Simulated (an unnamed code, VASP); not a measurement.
# One calculation of HgTe, two programs

```
Hg Te
1.0
     3.07158   -3.07158    0.00000
     3.07158    0.00000   -3.07158
     6.14316    6.14316    6.14316
Hg Te
3 3
Cartesian
  6.1432 3.0716 3.0716
  6.1432 0.0000 0.0000
  3.0716 -3.0716 0.0000
  9.2147 3.0716 3.0716
  6.1432 0.0000 3.0716
  3.0716 0.0000 0.0000
```

Alike in both runs: task single point; functional PBE; k mesh 16 × 16 × 6; occupations gaussian, width 0.15 eV; no spin polarisation.

```csv
,VASP,unnamed code
version,VASP 6.6.1,unnamed code
potentials or method,"VASP PAW PBE potentials, release 64 (Hg, Te)","scalar-relativistic, plane waves, PAW"
plane-wave cutoff (eV),520,420
valence electrons in the cell,54,108
```

The unnamed code gave:

| Quantity | Value |
| --- | --- |
| gap on the k mesh at the Fermi level (eV) | none |
| pressure (GPa) | 0.0 |

Task: Estimate VASP's values.

Result: gap on the k mesh at the Fermi level (eV): none; pressure (GPa): 0.1.

A gap of «none» marks a metal or a gap that the smearing closes. With one functional, cell and mesh, what is left measures potentials, basis and numerics. VASP's potentials hold 54 valence electrons a cell and the unnamed code's 108, so a difference there can come from the potentials and not from the codes.

Neither program's run includes spin-orbit coupling.

How long it took:

|  | VASP | unnamed code |
| --- | --- | --- |
| wall time | not given | 32 s |
| run on | 1 core | 2 threads |
| processor | Intel Xeon 8259CL | AMD EPYC 7B13 (Zen 3) |
| launch command | `mpirun -np 1 vasp_std > vasp.out` | `dft run input.yaml --threads 2 --pin off --max-ram 5120MiB --backend cpu --events-out ev --progress --plain --runs-dir out` |

Each time is that of a single run on a shared host, so it is rough. A time includes anything else that the run computed. The unnamed code was a development build. These times show the scale of the cost.
